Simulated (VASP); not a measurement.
# PdSeO in VASP: a series of runs, part 2 of 2

VASP 6.6.1. Earlier steps stand in the parts before.

**3. Single point, r2SCAN**

POSCAR reads:

```
PdSeO
1.0
    3.3791011829      0.0000000000      0.0000000000
   -1.6895505914      2.9263874663      0.0000000000
    0.0000000000      0.0000000000     29.3526821848
Pd O Se
1 1 1
Direct
    0.0000000000      0.0000000000      0.3116441162
    0.3333333333      0.6666666667      0.3434221421
    0.6666666667      0.3333333333      0.2647815372
```

INCAR.step1 reads:

```
PREC     = Accurate       # precision mode
ENCUT    = 520            # plane-wave cutoff, eV
ISMEAR   = 0              # smearing method
SIGMA    = 0.01           # smearing width, eV
LREAL    = F              # projectors in reciprocal space
LASPH    = T              # aspherical terms in the spheres
NELM     = 80             # most SCF steps
LDIPOL   = T            
IDIPOL   = 3            
DIPOL    = 0.5 0.5 0.307
NBANDS   = 18             # bands
GGA      = PE             # functional
ALGO     = Normal         # electronic algorithm
EDIFF    = 1E-4           # SCF threshold, eV
LWAVE    = T              # write WAVECAR
LCHARG   = F              # write CHGCAR
```

INCAR.step2 reads:

```
PREC     = Accurate       # precision mode
ENCUT    = 520            # plane-wave cutoff, eV
EDIFF    = 1E-6           # SCF threshold, eV
ISMEAR   = 0              # smearing method
SIGMA    = 0.01           # smearing width, eV
LREAL    = F              # projectors in reciprocal space
LASPH    = T              # aspherical terms in the spheres
NELM     = 80             # most SCF steps
ALGO     = Normal         # electronic algorithm
ISIF     = 2              # what is computed and relaxed
LWAVE    = F              # write WAVECAR
LCHARG   = F              # write CHGCAR
LDIPOL   = T            
IDIPOL   = 3            
DIPOL    = 0.5 0.5 0.307
METAGGA  = R2SCAN         # meta-GGA
LMIXTAU  = T            
NBANDS   = 18             # bands
ISTART   = 1
```

KPOINTS reads:

```
regular mesh
0
Gamma
  12 12 1
```

Potentials or basis: VASP PAW PBE potentials, release 64 (Pd, O, Se).

Launch:

```bash
cat potpaw_PBE.64/Pd/POTCAR potpaw_PBE.64/O/POTCAR potpaw_PBE.64/Se/POTCAR > POTCAR
cp INCAR.step1 INCAR
mpirun -np 1 vasp_std > vasp.out
cp INCAR.step2 INCAR
mpirun -np 1 vasp_std > vasp.out
```

OUTCAR:

```text
PREC = Accurate
   ENCUT = 520
   EDIFF = 1E-6
   ISMEAR = 0
   LREAL = F
   LASPH = T
   NELM = 80
   ISIF = 2
   METAGGA = R2SCAN
   ISTART = 1

 ion  position               nearest neighbor table
   1  0.000  0.000  0.312-   2 2.16   2 2.16   2 2.16   3 2.39   3 2.39   3 2.39
   2  0.333  0.667  0.343-   1 2.16   1 2.16   1 2.16
   3  0.667  0.333  0.265-   1 2.39   1 2.39   1 2.39

  LATTYP: Found a hexagonal cell.
 ALAT       =     3.3791011829
 C/A-ratio  =     8.6865354412

  Lattice vectors:

[... 588 lines left out ...]
  Direction    XX          YY          ZZ          XY          YZ          ZX
  --------------------------------------------------------------------------------------
  -------------------------------------------------------------------------------------
  Total        0.1096167      0.1096167      0.0371291      0.0000000     -0.0000000      0.0000000
  in kB        0.6050713      0.6050713      0.2049483      0.0000000     -0.0000000      0.0000000
  external PRESSURE =       0.4716969 kB  Pullay stress =       0.0000000 kB

 VOLUME and BASIS-vectors are now :
 -----------------------------------------------------------------------------
  energy-cutoff  :      520.00
  volume of cell :      290.26
      direct lattice vectors                 reciprocal lattice vectors
     3.379101183  0.000000000  0.000000000     0.295936684  0.170859124  0.000000000
    -1.689550591  2.926387466  0.000000000     0.000000000  0.341718249  0.000000000
     0.000000000  0.000000000 29.352682185     0.000000000  0.000000000  0.034068437

 POSITION                                       TOTAL-FORCE (eV/Angst)
 -----------------------------------------------------------------------------------
      0.00000      0.00000      9.14759         0.000000      0.000000      0.013933
     -0.00000      1.95092     10.08036        -0.000000      0.000000      0.019391
      1.68955      0.97546      7.77205         0.000000     -0.000000     -0.033324
 -----------------------------------------------------------------------------------
    total drift:                                0.000001     -0.000000      0.003649

  FREE ENERGIE OF THE ION-ELECTRON SYSTEM (eV)
  ---------------------------------------------------
  free  energy   TOTEN  =       -43.6419220744 eV

  energy  without entropy=      -43.6419220744  energy(sigma->0) =      -43.64192207

 vacuum level on the upper side and lower side of the slab         3.253         0.403
```

OUTCAR.step1:

```text
PREC = Accurate
   ENCUT = 520
   ISMEAR = 0
   LREAL = F
   LASPH = T
   NELM = 80
   GGA = PE
[... 620 lines left out ...]
     -0.00000      1.95092     10.08036         0.000000     -0.000000      0.244816
      1.68955      0.97546      7.77205        -0.000000     -0.000000     -0.303024
 -----------------------------------------------------------------------------------
    total drift:                               -0.000000      0.000000      0.002115

  FREE ENERGIE OF THE ION-ELECTRON SYSTEM (eV)
  ---------------------------------------------------
  free  energy   TOTEN  =       -14.0310782302 eV

  energy  without entropy=      -14.0310782302  energy(sigma->0) =      -14.03107823

 vacuum level on the upper side and lower side of the slab         3.201         0.450
```

OSZICAR.step1:

```text
N       E                     dE             d eps       ncg     rms          rms(c)
DAV:   1     0.182922684583E+03    0.18292E+03   -0.73598E+03   692   0.873E+02
DAV:   2     0.689094341597E+01   -0.17603E+03   -0.16344E+03   982   0.181E+02
DAV:   3    -0.168999536614E+02   -0.23791E+02   -0.23511E+02   808   0.824E+01
DAV:   4    -0.174048395617E+02   -0.50489E+00   -0.50406E+00   904   0.143E+01
DAV:   5    -0.174106171011E+02   -0.57775E-02   -0.57766E-02   872   0.143E+00    0.163E+01
DAV:   6    -0.165822363429E+02    0.82838E+00   -0.19818E+01  1018   0.521E+01    0.196E+01
DAV:   7    -0.144652611213E+02    0.21170E+01   -0.43983E+01   954   0.243E+01    0.580E+00
DAV:   8    -0.147929242879E+02   -0.32766E+00   -0.14370E+01   954   0.160E+01    0.642E+00
DAV:   9    -0.140570570590E+02    0.73587E+00   -0.28519E+00   836   0.847E+00    0.207E+00
DAV:  10    -0.140326894508E+02    0.24368E-01   -0.42489E-01   832   0.426E+00    0.818E-01
DAV:  11    -0.140301050767E+02    0.25844E-02   -0.35617E-02   818   0.198E+00    0.341E-01
DAV:  12    -0.140298571912E+02    0.24789E-03   -0.32040E-03   838   0.425E-01    0.177E-01
DAV:  13    -0.140303638991E+02   -0.50671E-03   -0.26729E-03   820   0.320E-01    0.333E-02
DAV:  14    -0.140305765938E+02   -0.21269E-03   -0.25756E-04   760   0.931E-02    0.183E-02
DAV:  15    -0.140307494117E+02   -0.17282E-03   -0.73382E-05   648   0.659E-02    0.178E-02
DAV:  16    -0.140308922503E+02   -0.14284E-03   -0.29818E-05   618   0.478E-02    0.589E-03
DAV:  17    -0.140310305721E+02   -0.13832E-03   -0.31100E-05   640   0.232E-02    0.588E-03
DAV:  18    -0.140310782302E+02   -0.47658E-04   -0.96808E-06   610   0.146E-02
   1 F= -.14031078E+02 E0= -.14031078E+02  d E =-.392340E-78
```

Wall time 6.1 min (1 thread of AMD EPYC 9R45 (Zen 5), shared host); peak memory 0.5 GiB.

What came out:

- Free energy: -43.6419 eV
- Largest force: 0.033 eV/Å
- Band gap on the k mesh: 0.52 eV (least direct gap 1.19 eV)

Forces on the atoms (eV/Å):
```
Pd   0.000  0.000  0.014
O    0.000  0.000  0.019
Se   0.000  0.000 -0.033
```

Levels at points of the mesh, in eV from the valence-band top:
| k point | band 7 | band 8 | band 9 | band 10 | band 11 | band 12 | band 13 | band 14 | band 15 | band 16 |
| --- | --- | --- | --- | --- | --- | --- | --- | --- | --- | --- |
| (0.00, 0.00, 0.00) | -3.08 | -1.90 | -0.37 | -0.37 | -0.34 | 2.86 | 2.86 | 5.02 | 5.63 | 6.32 |
| (0.50, 0.00, 0.00) | -2.85 | -2.71 | -1.94 | -1.78 | -0.87 | 1.82 | 2.39 | 6.67 | 7.63 | 9.45 |

Caveat: the PAW data sets were made with another functional, which shifts forces and pressure a little.
